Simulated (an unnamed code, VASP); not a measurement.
**One calculation of Ge2Pd, two programs**

The input INCAR:

```
SYSTEM = Ge2Pd
ALGO = All
EDIFF = 1E-7
EDIFFG = -0.04
ENCUT = 620
GGA = PE
GGA_COMPAT = .FALSE.
IBRION = 2
ISEARCH = 1
ISIF = 3
ISMEAR = 0
KPAR = 4
LASPH = .TRUE.
LCHARG = .FALSE.
LREAL = .FALSE.
LWAVE = .FALSE.
NELM = 300
NELMIN = 4
NSW = 90
PREC = Accurate
SIGMA = 0.1
```

KPOINTS

```
k-points
0
G
  6 6 4
  0 0 0
```

Contents of POSCAR:

```
Ge2Pd
1.0
    3.5147710300      0.0000000000      0.0000000000
   -1.7573855200      3.0438810000      0.0000000000
    0.0000000000      0.0000000000      6.0322810400
Ge Pd
2 1
Direct
    0.0000000000      0.0000000000      0.2908737100
    0.0000000000      0.0000000000      0.7091262900
    0.0000000000      0.0000000000      0.0000000000
```

Input for the unnamed code:

```yaml
crystal:
  lattice:
    - [3.51477103, 0.0, 0.0]
    - [-1.75738552, 3.043881, 0.0]
    - [0.0, 0.0, 6.03228104]
  atoms:
    - { symbol: Ge, position: [0.0, 0.0, 0.29087371] }
    - { symbol: Ge, position: [0.0, 0.0, 0.70912629] }
    - { symbol: Pd, position: [0.0, 0.0, 0.0] }
basis:
  ecutwfc: 420
kpoints:
  mp_grid: { grid: [6, 6, 4] }
hamiltonian:
  xc: pbe
scf:
  occupations: { method: gaussian, width: 0.1 }
  lower_state_search: "off"
output:
  forces: true
  stress: true
  eigenvalues: true
relax:
  adjacent_minimum: "off"
  f_tol: 0.04
  max_steps: 70
  cell: { stress_tol: 0.4 }
```

Alike in both runs: task relaxation of cell and atoms; functional PBE; k mesh 6 × 6 × 4; occupations gaussian, width 0.1 eV; no spin polarisation.

|  | VASP | unnamed code |
| --- | --- | --- |
| version | VASP 6.6.1 | unnamed code |
| potentials or method | VASP PAW PBE potentials, release 64 (Ge_d, Pd) | scalar-relativistic, plane waves, PAW |
| plane-wave cutoff (eV) | 620 | 420 |
| valence electrons in the cell | 38 | 46 |

```csv
,VASP,unnamed code,unnamed code less VASP
"gap on the k mesh at the Fermi level, each at its own relaxed structure (eV)",none,none,-
relaxed volume (Å³/atom),18.16,18.22,+0.061
relaxed length of the cell vector where the two differ most in proportion (Å),7.860,7.874,+0.0140
```

A gap of «none» marks a metal or a gap that the smearing closes. VASP's potentials hold 38 valence electrons a cell and the unnamed code's 46, so a difference there can come from the potentials and not from the codes.

Noted on VASP's run: the volume moved by over 15 %.

Time and hardware:

- unnamed code: 17 s of wall time on 1 thread of an AMD EPYC 9R14 (Zen 4), started by `dft run input.yaml --threads 1 --pin off --max-ram 2560MiB --backend cpu --events-out ev --progress --plain --runs-dir out`.

Each run was timed once on a host shared with other jobs, which can slow it. The unnamed code's time covers its whole relaxation, of 14 steps. The unnamed code was a development build.
